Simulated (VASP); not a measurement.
A run of VASP 6.6.1 is set up as follows.

The input INCAR:

```
SYSTEM = WS2
PREC = Accurate ; ENCUT = 520
EDIFF = 1E-6 ; ISMEAR = 0
SIGMA = 0.05 ; LREAL = .FALSE.
LASPH = .TRUE. ; NELM = 80
ALGO = Normal ; ISIF = 2
LWAVE = .FALSE. ; LCHARG = .TRUE.
GGA = PS ; LELF = .TRUE.
LVHAR = .TRUE. ; NBANDS = 20
```

File KPOINTS:

```
Automatic mesh
0
G
  12 12 2
  0 0 0
```

Contents of POSCAR:

```
WS2
1.0
    3.1835163552      0.1392788405      0.0000000000
   -1.4711391635      2.6873666167      0.0000000000
    0.0000000000      0.0000000000     16.9505778900
W S
1 2
Direct
    0.3333333333      0.6666666667      0.0000000000
    0.6666666667      0.3333333333      0.9079994900
    0.6666666667      0.3333333333      0.0920005100
```

Potentials or basis: VASP PAW PBE potentials, release 64 (W_sv, S).

Command:

```console
$ cat potpaw_PBE.64/W_sv/POTCAR potpaw_PBE.64/S/POTCAR > POTCAR
$ mpirun -np 1 vasp_std > vasp.out
```

Q: What does it give for the band gap on the k mesh?

A: 1.77 eV.

Q: Estimate the largest force.

A: 0.615 eV/Å.

Forces on the atoms (eV/Å):
```
W   -0.604  0.115  0.000
S    0.302 -0.058  0.088
S    0.302 -0.058 -0.088
```

Caveat: the cell differs from its parent crystal (strain +0.0875 x Voigt [0, 0, 0, 0, 0, 1]); there is no dipole correction, which matters where the two faces differ; the PAW data sets were made with another functional, which shifts forces and pressure a little; spin-orbit coupling is left out, which moves the levels of the heavy elements.

Time and hardware: the PBEsol single point behind this (3 atoms in its input) took 12 min (wall time) on one MPI rank of AMD EPYC (Zen 3). The host was shared, so the time is rough.
